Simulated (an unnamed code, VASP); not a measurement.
## Two plane-wave programs on TiAl

```xyz
2
Lattice="0.0000 3.0105 3.0105 3.0105 0.0000 3.0105 3.0105 3.0105 0.0000" Properties=species:S:1:pos:R:3 pbc="T T T"
Ti    0.0000    0.0000    0.0000
Al    1.5053    1.5053    1.5053
```

Alike in both runs: task relaxation of cell and atoms; functional PBE; k mesh 16 × 16 × 16; occupations gaussian, width 0.1 eV; no spin polarisation.

|  | VASP | unnamed code |
| --- | --- | --- |
| version | VASP 6.6.1 | unnamed code |
| potentials or method | VASP PAW PBE potentials, release 64 (Ti_sv, Al) | scalar-relativistic, plane waves, PAW |
| plane-wave cutoff (eV) | 600 | 420 |
| valence electrons in the cell | 15 | 15 |

|  | VASP | unnamed code | unnamed code less VASP |
| --- | --- | --- | --- |
| gap on the k mesh at the Fermi level, each at its own relaxed structure (eV) | none | none | - |
| relaxed volume (Å³/atom) | 27.35 | 27.35 | +0.001 |
| relaxed length of the cell vector where the two differ most in proportion (Å) | 4.261 | 4.261 | +0.0001 |

A gap of «none» marks a metal or a gap that the smearing closes.

Cost of the runs:

|  | VASP | unnamed code |
| --- | --- | --- |
| wall time | not given | 21 s |
| run on | 1 core | 1 thread |
| processor | AMD EPYC 7R13 (Zen 3) | Intel Xeon 6975P-C (Granite Rapids) |
| launch command | `mpirun -np 1 vasp_std > vasp.out` | `dft run input.yaml --threads 1 --pin off --max-ram 2560MiB --backend cpu --events-out ev --progress --plain --runs-dir out` |

Each run was timed once on a host shared with other jobs, which can slow it. The unnamed code's time covers its whole relaxation, of 3 steps. The unnamed code was a development build. These times show the scale of the cost.
